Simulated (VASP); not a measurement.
# KMgF3 (cubic perovskite) (Pm-3m) in VASP: elastic constants with PBEsol

Aim: the elastic constants of KMgF3 (cubic perovskite) with PBEsol.

All numbers are computed with VASP 6.6.1; they aren't measurements. Logs are shortened: lines on timing, memory, paths and dates and some standing lists are left out, and cuts for length are marked.

## 1. The cell of the first run

The structure is cubic, space group Pm-3m (No. 221). The conventional cell has a = 3.991 Å, b = 3.991 Å, c = 3.991 Å, α = 90.00°, β = 90.00°, γ = 90.00°. K (site symmetry m-3m) has 12 F at 2.82 Å and 8 Mg at 3.46 Å within 3.7 Å. Mg (site symmetry m-3m) has 6 F at 2.00 Å within 2.6 Å. F (site symmetry 4/mmm) has 2 Mg at 2.00 Å within 2.6 Å.

## 2. Elastic constants, PBEsol

The input, INCAR:

```
SYSTEM = KMgF3
PREC = Accurate ; ENCUT = 600
EDIFF = 1E-8 ; ISMEAR = 0
SIGMA = 0.01 ; LREAL = .FALSE.
LASPH = .TRUE. ; NELM = 100
ALGO = Normal ; ISIF = 3
LWAVE = .FALSE. ; LCHARG = .TRUE.
GGA = PS ; IBRION = 6
NFREE = 2 ; POTIM = 0.015
NSW = 1
```

The input, KPOINTS:

```
regular mesh
0
G
  6 6 6
  0 0 0
```

The input, POSCAR:

```
KMgF3
1.0
    3.9913957001      0.0000000000      0.0000000000
    0.0000000000      3.9913957001      0.0000000000
    0.0000000000      0.0000000000      3.9913957001
K Mg F
1 1 3
Direct
    0.5000000000      0.5000000000      0.5000000000
    0.0000000000      0.0000000000      0.0000000000
    0.5000000000      0.0000000000      0.0000000000
    0.0000000000      0.5000000000      0.0000000000
    0.0000000000      0.0000000000      0.5000000000
```

Potentials or basis: VASP PAW PBE potentials, release 64 (K_sv, Mg, F).

Command:

```
cat potpaw_PBE.64/K_sv/POTCAR potpaw_PBE.64/Mg/POTCAR potpaw_PBE.64/F/POTCAR > POTCAR
mpirun -np 1 vasp_std > vasp.out
```

OUTCAR:

```text
SYSTEM = KMgF3
   PREC = Accurate
   ENCUT = 600
   EDIFF = 1E-8
   ISMEAR = 0
   LREAL = .FALSE.
   LASPH = .TRUE.
   NELM = 100
   ISIF = 3
   GGA = PS
   IBRION = 6
   NFREE = 2
   POTIM = 0.015
   NSW = 1

 ion  position               nearest neighbor table
   1  0.500  0.500  0.500-   3 2.82   4 2.82   5 2.82   3 2.82   4 2.82   3 2.82   5 2.82   3 2.82
                             4 2.82   5 2.82   4 2.82   5 2.82   2 3.46   2 3.46   2 3.46   2 3.46
   2  0.000  0.000  0.000-   3 2.00   4 2.00   5 2.00   5 2.00   4 2.00   3 2.00   1 3.46   1 3.46
                             1 3.46   1 3.46   1 3.46   1 3.46   1 3.46   1 3.46
   3  0.500  0.000  0.000-   2 2.00   2 2.00   1 2.82   1 2.82   1 2.82   1 2.82
   4  0.000  0.500  0.000-   2 2.00   2 2.00   1 2.82   1 2.82   1 2.82   1 2.82
   5  0.000  0.000  0.500-   2 2.00   2 2.00   1 2.82   1 2.82   1 2.82   1 2.82

  LATTYP: Found a simple cubic cell.
 ALAT       =     3.9913957001

  Lattice vectors:

 A1 = (   3.9913957001,   0.0000000000,   0.0000000000)
 A2 = (   0.0000000000,   3.9913957001,   0.0000000000)
 A3 = (   0.0000000000,   0.0000000000,   3.9913957001)

Analysis of symmetry for initial positions (statically):
=====================================================================
 Subroutine PRICEL returns:
 Original cell was already a primitive cell.

 Routine SETGRP: Setting up the symmetry group for a
 simple cubic supercell.

 Subroutine GETGRP returns: Found 48 space group operations
[... 9 lines left out ...]

 Routine SETGRP: Setting up the symmetry group for a
 simple cubic supercell.

 Subroutine GETGRP returns: Found 48 space group operations
[... 11 lines left out ...]
                                     Primitive cell

  volume of cell :      63.5879

  direct lattice vectors                    reciprocal lattice vectors
     3.991395700  0.000000000  0.000000000     0.250538928  0.000000000  0.000000000
     0.000000000  3.991395700  0.000000000     0.000000000  0.250538928  0.000000000
     0.000000000  0.000000000  3.991395700     0.000000000  0.000000000  0.250538928

  length of vectors
     3.991395700  3.991395700  3.991395700     0.250538928  0.250538928  0.250538928

  position of ions in fractional coordinates (direct lattice)
     0.500000000  0.500000000  0.500000000
     0.000000000  0.000000000  0.000000000
     0.500000000  0.000000000  0.000000000
     0.000000000  0.500000000  0.000000000
     0.000000000  0.000000000  0.500000000

  ion indices of the primitive-cell ions
   primitive index   ion index
                 1           1
                 2           2
                 3           3
                 4           4
                 5           5

----------------------------------------------------------------------------------------

 KPOINTS: regular mesh

Automatic generation of k-mesh.
 Grid dimensions read from file:
 generate k-points for:    6    6    6

 Generating k-lattice:

  Cartesian coordinates                     Fractional coordinates (reciprocal lattice)
     0.041756488  0.000000000  0.000000000     0.166666667  0.000000000  0.000000000
     0.000000000  0.041756488  0.000000000     0.000000000  0.166666667  0.000000000
     0.000000000  0.000000000  0.041756488     0.000000000  0.000000000  0.166666667

  Length of vectors
     0.041756488  0.041756488  0.041756488

  Shift w.r.t. Gamma in fractional coordinates (k-lattice)
     0.000000000  0.000000000  0.000000000

 Subroutine IBZKPT returns following result:
 ===========================================

 Found     20 irreducible k-points:

 Following reciprocal coordinates:
            Coordinates               Weight
  0.000000  0.000000  0.000000      1.000000
  0.166667  0.000000  0.000000      6.000000
  0.333333  0.000000  0.000000      6.000000
  0.500000  0.000000  0.000000      3.000000
  0.166667  0.166667  0.000000     12.000000
  0.333333  0.166667  0.000000     24.000000
[... 12 lines left out ...]
  0.500000  0.500000  0.333333      6.000000
  0.500000  0.500000  0.500000      1.000000
   k-points           NKPTS =     20   k-points in BZ     NKDIM =     20   number of bands    NBANDS=     20
   number of dos      NEDOS =    301   number of ions     NIONS =      5
   total plane-waves  NPLWV =  32768
   dimension x,y,z NGX =    32 NGY =   32 NGZ =   32
   dimension x,y,z NGXF=    64 NGYF=   64 NGZF=   64
   ions per type =               1   1   3
   NGX,Y,Z   is equivalent  to a cutoff of  13.33, 13.33, 13.33 a.u.
   NGXF,Y,Z  is equivalent  to a cutoff of  26.66, 26.66, 26.66 a.u.
 SYSTEM =  KMgF3
[... 43 lines left out ...]
  energy-cutoff  :      600.00
  volume of cell :       63.59
 maximum number of plane-waves:      2176
 NGX is ok and might be reduce to    32
   NGX = 15   NGY = 15   NGZ = 15

--------------------------------------- Ionic step        1  -------------------------------------------

 number of electron      32.0000014 magnetization

 Free energy of the ion-electron system (eV)
  ---------------------------------------------------
  ext. energy  EPLUGINS =         0.00000000
  ---------------------------------------------------
  free energy    TOTEN  =       -25.27037950 eV

  energy without entropy =      -25.27037950  energy(sigma->0) =      -25.27037950

------------------------ aborting loop because EDIFF is reached ----------------------------------------

  FORCE on cell =-STRESS in cart. coord.  units (eV):
  Direction    XX          YY          ZZ          XY          YZ          ZX
  --------------------------------------------------------------------------------------
  -------------------------------------------------------------------------------------
  Total       -0.1851752     -0.1851752     -0.1851752      0.0000000      0.0000000     -0.0000000
  in kB       -4.6657238     -4.6657238     -4.6657238      0.0000000      0.0000000     -0.0000000
  external PRESSURE =      -4.6657238 kB  Pullay stress =       0.0000000 kB
[... 98 lines left out ...]
  FREE ENERGIE OF THE ION-ELECTRON SYSTEM (eV)
  ---------------------------------------------------
  free  energy   TOTEN  =       -25.2666993304 eV

  energy  without entropy=      -25.2666993304  energy(sigma->0) =      -25.26669933

 E-fermi :  -1.5085     XC(G=0): -10.0012

 val. band max:       -1.6503507392   @ k =   0.5000   0.5000   0.5000
 cond. band min:       5.5515113090   @ k =   0.0000   0.0000   0.0000
 fundamental gap:      7.2018620483
 Fermi energy:        -1.5084601738

 k-point     1 :       0.0000    0.0000    0.0000
  band No.  band energies     occupation
      1     -27.1070      2.00000
      2     -21.6994      2.00000
      3     -21.0274      2.00000
      4     -20.9903      2.00000
      5     -10.6795      2.00000
      6     -10.6795      2.00000
[... 541 lines left out ...]
     19       9.6196      0.00000
     20      11.0683      0.00000

 [... further k-points ...]

[... ionic steps 4 to 18 ...]

--------------------------------------- Ionic step       19  -------------------------------------------

 number of electron      32.0000011 magnetization

------------------------ aborting loop because EDIFF is reached ----------------------------------------
[... 73 lines left out ...]
--------------------------------------- Ionic step       21  -------------------------------------------

 number of electron      32.0000011 magnetization

 Free energy of the ion-electron system (eV)
  ---------------------------------------------------
  ext. energy  EPLUGINS =         0.00000000
  ---------------------------------------------------
  free energy    TOTEN  =       -25.27006305 eV

  energy without entropy =      -25.27006305  energy(sigma->0) =      -25.27006305

 E-fermi :  -1.6509     XC(G=0):  -9.9229

 val. band max:       -1.7301060379   @ k =   0.5000   0.5000   0.5000
 cond. band min:       5.3641511326   @ k =   0.0000   0.0000   0.0000
 fundamental gap:      7.0942571705
 Fermi energy:        -1.6508763080

 k-point     1 :       0.0000    0.0000    0.0000
  band No.  band energies     occupation
      1     -27.2123      2.00000
      2     -21.7309      2.00000
      3     -21.0660      2.00000
      4     -21.0657      2.00000
      5     -10.7767      2.00000
      6     -10.7767      2.00000
[... 541 lines left out ...]
     19       8.9854      0.00000
     20      10.8417      0.00000

 [... further k-points ...]
[... 5 lines left out ...]
  --------------------------------------------------------------------------------------
  -------------------------------------------------------------------------------------
  Total       -0.1849726     -0.1848639     -0.1843616      0.0000000      0.0000000      0.0000000
  in kB       -4.6606204     -4.6578806     -4.6452232      0.0000000      0.0000000      0.0000000
  external PRESSURE =      -4.6545747 kB  Pullay stress =       0.0000000 kB
[... 20 lines left out ...]
  FREE ENERGIE OF THE ION-ELECTRON SYSTEM (eV)
  ---------------------------------------------------
  free  energy   TOTEN  =       -25.2700630507 eV

  energy  without entropy=      -25.2700630507  energy(sigma->0) =      -25.27006305

 INTERNAL STRAIN TENSORS FROM STRAINED CELLS
 ============================================

 INTERNAL STRAIN TENSOR FOR ION    1 for displacements in x,y,z  (eV/Angst):
          X           Y           Z          XY          YZ          ZX
  --------------------------------------------------------------------------------
  x     0.00000     0.00000     0.00000     0.00000     0.00000     0.00000
  y     0.00000     0.00000     0.00000     0.00000     0.00000     0.00000
  z     0.00000     0.00000     0.00000     0.00000     0.00000     0.00000

 INTERNAL STRAIN TENSORS FROM DISPLACED ATOMS
 ============================================

 INTERNAL STRAIN TENSOR FOR ION    1 for displacements in x,y,z  (eV/Angst):
          X           Y           Z          XY          YZ          ZX
  --------------------------------------------------------------------------------
  x     0.00000     0.00000     0.00000     0.00000     0.00000     0.00000
  y     0.00000     0.00000     0.00000     0.00000     0.00000     0.00000
  z     0.00000     0.00000     0.00000     0.00000     0.00000     0.00000

 INTERNAL STRAIN TENSOR FOR ION    5 for displacements in x,y,z  (eV/Angst):
          X           Y           Z          XY          YZ          ZX
  --------------------------------------------------------------------------------
  x     0.00000     0.00000     0.00000     0.00000     0.00000     0.00000
  y     0.00000     0.00000     0.00000     0.00000     0.00000     0.00000
  z     0.00000     0.00000     0.00000     0.00000     0.00000     0.00000

 Eigenvectors and eigenvalues of the dynamical matrix
 ----------------------------------------------------

   1 f  =   13.908472 THz    87.389505 2PiTHz  463.936678 cm-1    57.520791 meV
             X         Y         Z           dx          dy          dz
      1.995698  1.995698  1.995698    -0.001892   -0.014644   -0.000000
      0.000000  0.000000  0.000000     0.071085    0.550172   -0.000000
      1.995698  0.000000  0.000000    -0.104859    0.104959   -0.000000
      0.000000  1.995698  0.000000     0.013561   -0.811569    0.000000
      0.000000  0.000000  1.995698     0.013561    0.104959    0.000000
[... 105 lines left out ...]
  15 f/i=    0.022282 THz     0.140003 2PiTHz    0.743252 cm-1     0.092151 meV
             X         Y         Z           dx          dy          dz
      1.995698  1.995698  1.995698    -0.148350    0.553749   -0.014529
      0.000000  0.000000  0.000000    -0.116174    0.433645   -0.011378
      1.995698  0.000000  0.000000    -0.102524    0.381639   -0.010013
      0.000000  1.995698  0.000000    -0.102241    0.382694   -0.010013
      0.000000  0.000000  1.995698    -0.102241    0.381639   -0.010041

--------------------------------------------------------------------------------------------------------

 ELASTIC MODULI CONTR FROM IONIC RELAXATION (kBar)
 Direction    XX          YY          ZZ          XY          YZ          ZX
 --------------------------------------------------------------------------------
 XX           0.0000      0.0000      0.0000      0.0000      0.0000      0.0000
 YY           0.0000      0.0000      0.0000      0.0000      0.0000      0.0000
 ZZ           0.0000      0.0000      0.0000      0.0000      0.0000      0.0000
 XY           0.0000      0.0000      0.0000      0.0000      0.0000      0.0000
 YZ           0.0000      0.0000      0.0000      0.0000      0.0000      0.0000
 ZX           0.0000      0.0000      0.0000      0.0000      0.0000      0.0000
 --------------------------------------------------------------------------------

 TOTAL ELASTIC MODULI (kBar)
 Direction    XX          YY          ZZ          XY          YZ          ZX
 --------------------------------------------------------------------------------
 XX        1376.4787    394.4610    394.4610     -0.0000     -0.0000     -0.0000
 YY         394.4610   1376.4787    394.4610     -0.0000     -0.0000     -0.0000
 ZZ         394.4610    394.4610   1376.4787      0.0000     -0.0000      0.0000
 XY          -0.0000     -0.0000      0.0000    456.2161      0.0000      0.0000
 YZ          -0.0000     -0.0000     -0.0000      0.0000    456.2161      0.0000
 ZX          -0.0000     -0.0000      0.0000      0.0000      0.0000    456.2161
 --------------------------------------------------------------------------------
```

Wall time 6.1 min (1 thread of Intel Xeon 6975P-C (Granite Rapids), shared host); peak memory 0.33 GiB.

What came out:

```yaml
Elastic_constants_C11_C12_C44: 137, 39, 46 GPa
Voigt_bulk_modulus: 72 GPa
Highest_phonon_frequency_at_Γ_LO-TO_splitting_left_out: 464 cm⁻¹
```

Phonon frequencies in cm⁻¹ (negative: imaginary):
| q point | frequencies |
| --- | --- |
| (0.000, 0.000, 0.000) | -1 -1 -1 146 146 146 185 185 185 285 285 285 464 464 464 |

Elastic tensor in Voigt notation (GPa, in the Cartesian axes of the cell as first typed):
```
137  39  39   0   0   0
 39 137  39   0   0   0
 39  39 137   0   0   0
  0   0   0  46   0   0
  0   0   0   0  46   0
  0   0   0   0   0  46
```

Clamped-ion elastic tensor (GPa):
```
137  39  39   0   0   0
 39 137  39   0   0   0
 39  39 137   0   0   0
  0   0   0  46   0   0
  0   0   0   0  46   0
  0   0   0   0   0  46
```

On the elastic constants: the cell is under a tension of 0.47 GPa (a pressure of −0.47 GPa), the mean of the first three numbers on the first "in kB" line of OUTCAR. By convention, VASP's IBRION = 6 tables give the curvature of the energy in logarithmic strain, while the moduli and stability follow from the slopes of stress against strain. In a stressed cell the two differ by the pressure in the nine constants of the upper-left block (C11, C12, …, C33). So 0.47 GPa was taken from those nine, and the others, such as C44, are unchanged. That makes C11 137 GPa in place of 138. The table in the OUTCAR excerpt is as VASP printed it.

Caveat: the PAW data sets were made with another functional, which shifts forces and pressure a little.
